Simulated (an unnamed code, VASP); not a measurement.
**Two plane-wave programs on In**

```
CELL_PARAMETERS angstrom
3.26739 0.00000 0.00000
-1.63370 2.82965 0.00000
0.00000 0.00000 5.39668
ATOMIC_POSITIONS crystal
In 0.66667 0.33333 0.75000
In 0.33333 0.66667 0.25000
```

Alike in both runs: task single point; functional r2SCAN0; k mesh 5 × 5 × 3; occupations fermi-dirac, width 0.05 eV; no spin polarisation.

|  | VASP | unnamed code |
| --- | --- | --- |
| version | VASP 6.6.1 | unnamed code |
| potentials or method | VASP PAW PBE potentials, release 64 (In_d) | unnamed-code PAW |
| plane-wave cutoff (eV) | 440 | 500 |
| valence electrons in the cell | 26 | 26 |

The unnamed code gave:

```
gap on the k mesh at the Fermi level (eV)                     : none
pressure (GPa)                                                : 1.8
traceless stress, the component that is largest in VASP (GPa) : 0.09
```

Task: What did VASP give for the same quantities?

Result: gap on the k mesh at the Fermi level (eV): none; pressure (GPa): 1.8; traceless stress, the component that is largest in VASP (GPa): 0.03.

VASP's potentials were made for PBE, not for r2SCAN0. A gap of «none» marks a metal or a gap that the smearing closes.

The k mesh is coarse, so the values compare programs but aren't converged.

How long it took:

|  | VASP | unnamed code |
| --- | --- | --- |
| wall time | not given | 59 s |
| run on | 1 core | 2 threads |
| processor | virtual AMD Turin | Intel Xeon at 2.5 GHz (Skylake/Cascade Lake) |
| launch command | `mpirun -np 1 vasp_std > vasp.out` | `dft run input.yaml --threads 2 --pin off --max-ram 5632MiB --backend cpu --events-out ev --progress --plain --runs-dir out` |

Each time is that of a single run on a shared host, so it is rough. A time includes anything else that the run computed. The unnamed code was a development build.
